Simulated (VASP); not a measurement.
Rb3Ba:

```
Ba Rb
1.0
    -3.37146    3.37146    7.37135
     3.37146   -3.37146    7.37135
     3.37146    3.37146   -7.37135
Ba Rb
1 3
Direct
  0.00000 0.00000 0.00000
  0.50000 0.50000 0.00000
  0.25000 0.75000 0.50000
  0.75000 0.25000 0.50000
```

- Program: VASP 6.6.1
- Task: relaxation of cell and atoms
- Functional: RPBE
- Potentials or basis: VASP PAW PBE potentials, release 64 (Ba_sv, Rb_sv)
- Cutoff: 600 eV
- k mesh: 6 × 6 × 6
- Occupations: fermi-dirac, width 0.05 eV
- Spin: no spin polarisation

At the start: pressure 0.3 GPa; volume 83.79 Å³/atom.

Q: Where does the relaxation end?

A: Over 7 steps the energy falls by 8.5 meV/atom and the volume is 91.85 Å³/atom (+9.6 %); space group I4/mmm (No. 139, to 0.1 Å) before and after.

Step by step:
```csv
step,energy change (eV),largest force (eV/Å),pressure (GPa),volume (Å³)
1,0.0000,0.0000,0.35,335.15
2,-0.0164,0.0000,0.24,344.08
3,-0.0331,0.0000,-0.03,371.79
4,-0.0335,0.0000,0.00,368.13
5,-0.0335,0.0000,0.00,367.45
6,-0.0336,0.0000,0.00,367.44
7,-0.0338,0.0000,0.00,367.41
```

Final structure:
```yaml
crystal:
  lattice:
    - [-3.48948, 3.48948, 7.54351]
    - [3.48948, -3.48948, 7.54351]
    - [3.48948, 3.48948, -7.54351]
  atoms:
    - { symbol: Ba, position: [0.00000, 0.00000, 0.00000] }
    - { symbol: Rb, position: [0.50000, 0.50000, 0.00000] }
    - { symbol: Rb, position: [0.25000, 0.75000, 0.50000] }
    - { symbol: Rb, position: [0.75000, 0.25000, 0.50000] }
```

Caveat: the PAW data sets were made with another functional, which shifts forces and pressure a little.

Time and hardware: the RPBE cell relaxation behind this (4 atoms in its input) took 44 min on one MPI rank of Intel Xeon 6975P-C (Granite Rapids). Command: `mpirun -np 1 vasp_std > vasp.out`. The host was shared with other jobs, which can slow a run.
